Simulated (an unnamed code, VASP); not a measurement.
BAs in VASP and in the unnamed code

```
B As
1.0
     0.00000    2.48759    2.39192
     2.48759    0.00000    2.39192
     2.48759    2.48759    0.00000
B As
1 1
Direct
  0.00000 0.00000 0.00000
  0.75000 0.75000 0.75000
```

Change from the starting cell: strain +0.040 along x and y, +0.000 along z, atoms carried along.

Alike in both runs: task single point; functional r2SCAN; k mesh 10 × 10 × 10; occupations gaussian, width 0.05 eV; no spin polarisation.

```csv
,VASP,unnamed code
version,VASP 6.6.1,unnamed code
potentials or method,"VASP PAW PBE potentials, release 64 (B, As)","scalar-relativistic, plane waves, PAW"
plane-wave cutoff (eV),520,500
valence electrons in the cell,8,18
```

VASP gave:

| Property | Result |
| --- | --- |
| gap on the k mesh at the Fermi level (eV) | 0.87 |
| least direct gap on the mesh (eV) | 2.94 |
| pressure (GPa) | -9.3 |
| traceless stress, the component that is largest in VASP (GPa) | 5.07 |

Q: Which values does the unnamed code return?

A: gap on the k mesh at the Fermi level (eV): 0.87; least direct gap on the mesh (eV): 2.93; pressure (GPa): -9.4; traceless stress, the component that is largest in VASP (GPa): 5.08.

VASP's potentials were made for PBE, not for r2SCAN. VASP's potentials hold 8 valence electrons a cell and the unnamed code's 18, so a difference there can come from the potentials and not from the codes.

Time and hardware:

|  | VASP | unnamed code |
| --- | --- | --- |
| wall time | not given | 5.6 s |
| run on | 1 core | 2 threads |
| processor | AMD EPYC 7R13 (Zen 3) | Intel Xeon Platinum 8259CL (Skylake/Cascade Lake) |
| launch command | `mpirun -np 1 vasp_std > vasp.out` | `dft run input.yaml --threads 2 --pin off --max-ram 5120MiB --backend cpu --events-out ev --progress --plain --runs-dir out` |

Each run was timed once on a shared host, so it is rough. A run may also have computed things that aren't shown. The unnamed code was a development build. These times show the scale of the cost.
